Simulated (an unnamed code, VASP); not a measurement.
# MgBe2F4 in VASP and in the unnamed code

```
Mg Be F
1.0
     2.62963   -4.61836    0.00000
     2.62963    4.61836    0.00000
     0.00000    0.00000    4.97981
Mg Be F
2 4 8
Direct
  0.00000 0.50000 0.00000
  0.50000 0.00000 0.00000
  0.75000 0.25000 0.35541
  0.25000 0.75000 0.64459
  0.00000 0.00000 0.00000
  0.50000 0.50000 0.00000
  0.00000 0.50000 0.50000
  0.50000 0.00000 0.50000
  0.87500 0.12500 0.17770
  0.62500 0.37500 0.17770
  0.12500 0.87500 0.82230
  0.37500 0.62500 0.82230
  0.25000 0.25000 0.00000
  0.75000 0.75000 0.00000
```

Alike in both runs: task single point; functional PBE; k mesh 4 × 4 × 4; occupations gaussian, width 0.1 eV; no spin polarisation.

|  | VASP | unnamed code |
| --- | --- | --- |
| version | VASP 6.6.1 | unnamed code |
| potentials or method | VASP PAW PBE potentials, release 64 (Mg, Be, F) | scalar-relativistic, plane waves, PAW |
| plane-wave cutoff (eV) | 520 | 420 |
| valence electrons in the cell | 68 | 84 |

|  | VASP | unnamed code | unnamed code less VASP |
| --- | --- | --- | --- |
| gap on the k mesh at the Fermi level (eV) | none | none | - |
| rms of the force components (eV/Å) | 2.207 | 2.195 | -0.0121 |

Atom by atom the forces differ by 0.020 eV/Å (rms over components). A gap of «none» marks a metal or a gap that the smearing closes. The functional is the same, so the differences come from potentials, cutoffs and numerics. VASP's potentials hold 68 valence electrons a cell and the unnamed code's 84, so a difference there can come from the potentials and not from the codes.

Time and hardware:

|  | VASP | unnamed code |
| --- | --- | --- |
| wall time | not given | 14 s |
| run on | 1 core | 1 thread |
| processor | AMD EPYC 7R43 (Zen 3) | Intel Xeon at 2.7 GHz |
| launch command | `mpirun -np 1 vasp_std > vasp.out` | `dft run input.yaml --threads 1 --pin off --max-ram 2560MiB --backend cpu --events-out ev --progress --plain --runs-dir out` |

Each run was timed once on a host shared with other jobs, which can slow it. A time includes anything else that the run computed. The unnamed code was a development build.
